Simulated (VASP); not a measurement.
# C (P6_3/mmc) in VASP: further runs, part 2 of 2

VASP 6.6.1. The steps go on from the part before.

**3. Single point, PBE**

The input, INCAR:

```
SYSTEM = C
PREC     = Accurate       ! precision mode
ENCUT    = 600            ! plane-wave cutoff, eV
EDIFF    = 1E-6           ! SCF threshold, eV
ISMEAR   = 0              ! smearing method
SIGMA    = 0.01           ! smearing width, eV
LREAL    = .False.        ! projectors in reciprocal space
LASPH    = .True.         ! aspherical terms in the spheres
NELM     = 120            ! most SCF steps
ALGO     = Normal         ! electronic algorithm
ISIF     = 2              ! what is computed and relaxed
LWAVE    = .False.        ! write WAVECAR
LCHARG   = .False.        ! write CHGCAR
GGA      = PE             ! functional
NBANDS   = 16             ! bands
GGA_COMPAT= .False.
```

The input, KPOINTS:

```
Automatic mesh
0
Gamma
  9 9 6
  0 0 0
```

The input, POSCAR:

```
C
1.0
    2.4864859322      0.0000000000      0.0000000000
   -1.2432429661      2.1533599834      0.0000000000
    0.0000000000      0.0000000000      4.1385025826
C
4
Direct
    0.3333333333      0.6666666667     -0.0001542105
    0.6666666667      0.3333333333      0.4998457895
    0.3333333333      0.6666666667      0.3741542105
    0.6666666667      0.3333333333      0.8741542105
```

Potentials or basis: VASP PAW PBE potentials, release 64 (C).

On the command line:

```console
cat potpaw_PBE.64/C/POTCAR > POTCAR
mpirun -np 1 vasp_std > vasp.out
```

OUTCAR:

```text
SYSTEM = C
   PREC = Accurate
   ENCUT = 600
   EDIFF = 1E-6
   ISMEAR = 0
   LREAL = .False.
   LASPH = .True.
   NELM = 120
   ISIF = 2
   GGA = PE

 ion  position               nearest neighbor table
   1  0.333  0.667  1.000-   4 1.53   4 1.53   4 1.53   3 1.55
   2  0.667  0.333  0.500-   3 1.53   3 1.53   3 1.53   4 1.55
   3  0.333  0.667  0.374-   2 1.53   2 1.53   2 1.53   1 1.55
   4  0.667  0.333  0.874-   1 1.53   1 1.53   1 1.53   2 1.55

  LATTYP: Found a hexagonal cell.
 ALAT       =     2.4864859322
 C/A-ratio  =     1.6643981488

  Lattice vectors:

 A1 = (   2.4864859322,   0.0000000000,   0.0000000000)
 A2 = (  -1.2432429661,   2.1533599834,   0.0000000000)
 A3 = (   0.0000000000,   0.0000000000,   4.1385025826)

Analysis of symmetry for initial positions (statically):
=====================================================================
 Subroutine PRICEL returns:
 Original cell was already a primitive cell.

[... 170 lines left out ...]
  ext. energy  EPLUGINS =         0.00000000
  ---------------------------------------------------
  free energy    TOTEN  =       -36.25051679 eV

  energy without entropy =      -36.25051679  energy(sigma->0) =      -36.25051679

 E-fermi :  10.5628     XC(G=0): -13.3641

 val. band max:       10.3791507780   @ k =   0.0000   0.0000   0.0000
 cond. band min:      13.5997900858   @ k =   0.3333   0.3333   0.0000
 fundamental gap:      3.2206393078
 Fermi energy:        10.5628097920

 k-point     1 :       0.0000    0.0000    0.0000
  band No.  band energies     occupation
      1     -11.7461      2.00000
      2      -6.0366      2.00000
      3      -3.5993      2.00000
      4       7.2182      2.00000
      5       7.2182      2.00000
      6       9.8603      2.00000
[... 433 lines left out ...]
      3      -0.8227      2.00000
      4      -0.2943      2.00000
      5      -0.2943      2.00000
      6       2.7262      2.00000
[... 8 lines left out ...]
     15      26.2333      0.00000
     16      26.2333      0.00000

 [... further k-points ...]
[... 5 lines left out ...]
  --------------------------------------------------------------------------------------
  -------------------------------------------------------------------------------------
  Total        1.9082559      1.9082559      1.9365915     -0.0000000      0.0000000      0.0000000
  in kB      137.9752889    137.9752889    140.0240783     -0.0000000      0.0000000      0.0000000
  external PRESSURE =     138.6582187 kB  Pullay stress =       0.0000000 kB

 VOLUME and BASIS-vectors are now :
 -----------------------------------------------------------------------------
  energy-cutoff  :      600.00
  volume of cell :       22.16
      direct lattice vectors                 reciprocal lattice vectors
     2.486485932  0.000000000  0.000000000     0.402174003  0.232195269  0.000000000
    -1.243242966  2.153359983  0.000000000     0.000000000  0.464390537  0.000000000
     0.000000000  0.000000000  4.138502583     0.000000000  0.000000000  0.241633291

 POSITION                                       TOTAL-FORCE (eV/Angst)
 -----------------------------------------------------------------------------------
     -0.00000      1.43557      4.13786        -0.000000      0.000000      0.004063
      1.24324      0.71779      2.06861         0.000000     -0.000000      0.004063
     -0.00000      1.43557      1.54844        -0.000000      0.000000     -0.004063
      1.24324      0.71779      3.61769         0.000000     -0.000000     -0.004063
 -----------------------------------------------------------------------------------
    total drift:                               -0.000000      0.000000     -0.000005

  FREE ENERGIE OF THE ION-ELECTRON SYSTEM (eV)
  ---------------------------------------------------
  free  energy   TOTEN  =       -36.2505167856 eV

  energy  without entropy=      -36.2505167856  energy(sigma->0) =      -36.25051679
```

Wall time 11 s (1 thread of Intel Xeon 8481C, shared host); peak memory 0.14 GiB.

Results:

```yaml
Free_energy: -36.2505 eV
Pressure: 13.9 GPa
Largest_force: 0.004 eV/Å
Band_gap_on_the_k_mesh: 3.22 eV (least direct gap 5.00 eV)
```

Forces on the atoms (eV/Å):
```
C    0.000  0.000  0.004
C    0.000  0.000  0.004
C    0.000  0.000 -0.004
C    0.000  0.000 -0.004
```

Stress tensor (GPa, compression positive):
```
13.80  0.00  0.00
 0.00 13.80  0.00
 0.00  0.00 14.00
```

Caveat: the cell stands under pressure. A k mesh can miss the band edges.
